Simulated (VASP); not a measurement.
Crystal: HfCl5.

```
Hf Cl
1.0
     3.28829    1.89850    4.42572
    -3.28829    1.89850    4.42572
     0.00000   -3.79699    4.42572
Hf Cl
1 5
Direct
  0.50000 0.50000 0.50000
  0.00000 0.00000 0.50000
  0.50000 0.00000 0.00000
  0.00000 0.50000 0.00000
  0.32399 0.32399 0.32399
  0.67601 0.67601 0.67601
```

The cell was generated, and may not be a known phase.

- Program: VASP 6.6.1
- Task: relaxation of cell and atoms
- Functional: PBE
- Potentials or basis: VASP PAW PBE potentials, release 64 (Hf_pv, Cl)
- Cutoff: 600 eV
- k mesh: 3 × 3 × 3
- Occupations: gaussian, width 0.1 eV
- Spin: no spin polarisation

At the start: pressure -1.8 GPa; volume 27.63 Å³/atom.

Task: How do energy, volume and symmetry change on relaxing?

Result: Over 29 steps the energy falls by 581.5 meV/atom and the volume is 30.86 Å³/atom (+11.7 %); space group R-3m (No. 166, to 0.1 Å) before and after.

The path:
```
step  energy change (eV)  largest force (eV/Å)  pressure (GPa)  volume (Å³)
   1              0.0000                2.2554           -1.78       165.77
   2             -1.0436                1.6797           -0.80       158.22
   3             -2.4170                3.0472           11.23       133.84
   4             -2.5366                1.8336            6.55       139.74
   5             -2.9025                0.8205            5.10       140.41
   6             -3.0805                0.2280            4.25       140.94
   7             -3.0808                0.3360            4.22       140.97
   8             -3.1474                0.4757            2.97       143.76
   9             -3.2350                0.8579           -0.09       152.05
  10             -3.2359                0.8963           -0.37       152.94
  11             -3.2605                0.6079           -0.11       153.62
  12             -3.2746                0.1600            0.31       154.59
  13             -3.2968                0.1564            0.23       155.64
  14             -3.3517                0.1371            0.05       158.77
  15             -3.4236                0.0631           -0.03       164.98
  16             -3.4798                0.3159            0.52       177.14
  17             -3.1070                2.4988            3.33       200.44
  18             -3.3880                1.4796            2.18       181.62
  19             -3.4041                1.3450            1.97       182.66
  20             -3.4397                0.9702            1.38       185.76
  21             -3.4604                0.3218            0.35       191.95
  22             -3.4611                0.3994            0.47       191.18
  23             -3.4630                0.3936            0.45       190.92
  24             -3.4681                0.3768            0.41       190.14
  25             -3.4760                0.3476            0.32       188.57
  26             -3.4832                0.3069            0.16       185.38
  27             -3.4884                0.0398           -0.17       185.56
  28             -3.4885                0.0012           -0.23       185.59
  29             -3.4891                0.0049           -0.14       185.14
```

Final structure:
```
Hf Cl
1.0
     2.82459    1.63078    6.69876
    -2.82459    1.63078    6.69876
     0.00000   -3.26155    6.69876
Hf Cl
1 5
Direct
  0.50000 0.50000 0.50000
  0.00000 0.00000 0.50000
  0.50000 0.00000 0.00000
  0.00000 0.50000 0.00000
  0.38433 0.38433 0.38433
  0.61567 0.61567 0.61567
```

Caveat: the k points lie up to 0.44 Å⁻¹ apart in the final cell, too coarse for converged energies and pressures of a metal; a cell axis changed by over 15 % at a fixed basis, so the end point is rough; an odd number of electrons without spin polarisation forces a metal; a magnetic or distorted state may lie lower.

Time and hardware: the PBE cell relaxation behind this (6 atoms in its input) took 31 min (wall time) on one MPI rank of AMD EPYC 7R43 (Zen 3). Command: `mpirun -np 1 vasp_std > vasp.out`. The host was shared, so the time is rough.
